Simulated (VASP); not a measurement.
Wanted: the native input for a VASP 6.6.1 run.

```
Task                   : single point
Functional             : PBEsol
Potentials or basis    : VASP PAW PBE potentials, release 64 (In_d, P)
Cutoff                 : 520 eV
k mesh                 : 8 × 8 × 8
Occupations            : fermi-dirac, width 0.01 eV
Spin                   : non-collinear spin, zero start, spin-orbit coupling
Starting moments       : [[0.0, 0.0, 0.0], [0.0, 0.0, 0.0]] μB
Dipole correction      : no
Further INCAR settings : ALGO = Normal; EDIFF = 1e-06; NBANDS = 30
```

The structure of InP lies in POSCAR:

```
InP
1.0
    2.8877728106      2.8877728106      0.0000000000
   -2.8877728106      2.8877728106      0.0000000000
    0.0000000000      2.8877728106      2.8877728106
In P
1 1
Direct
    0.0000000000      0.0000000000      0.0000000000
    0.7500000000      0.2500000000      0.5000000000
```

These files were run (other wordings do the same):

INCAR

```
SYSTEM = InP
PREC = Accurate
ENCUT = 520
EDIFF = 1E-6
ISMEAR = -1
SIGMA = 0.01
LREAL = .FALSE.
LASPH = .TRUE.
NELM = 150
ALGO = Normal
ISIF = 2
LWAVE = .FALSE.
LCHARG = .FALSE.
MAGMOM = 0 0 0 0 0 0
LORBIT = 11
LSORBIT = .TRUE.
GGA_COMPAT = .FALSE.
LORBMOM = .TRUE.
GGA = PS
NBANDS = 30
```

KPOINTS

```
Automatic mesh
0
G
  8 8 8
  0 0 0
```

Potentials or basis: VASP PAW PBE potentials, release 64 (In_d, P).

Launch:

```bash
$ cat potpaw_PBE.64/In_d/POTCAR potpaw_PBE.64/P/POTCAR > POTCAR
$ mpirun -np 1 vasp_ncl > vasp.out
```

It gave:

| Item | Value |
| --- | --- |
| Pressure | 3.9 GPa |
| Net moment | 0.00 μB per cell |
| Valence electrons inside the program's atomic spheres | In 11.57; P 2.53 |

Caveat: the cell stands under pressure; the PAW data sets were made with another functional, which shifts forces and pressure a little.

It took 2.2 min on 1 thread of Intel(R) Xeon(R) Platinum 8259CL CPU @ 2.50GHz (Skylake/Cascade Lake), with other jobs on the host, peak memory 0.32 GiB.
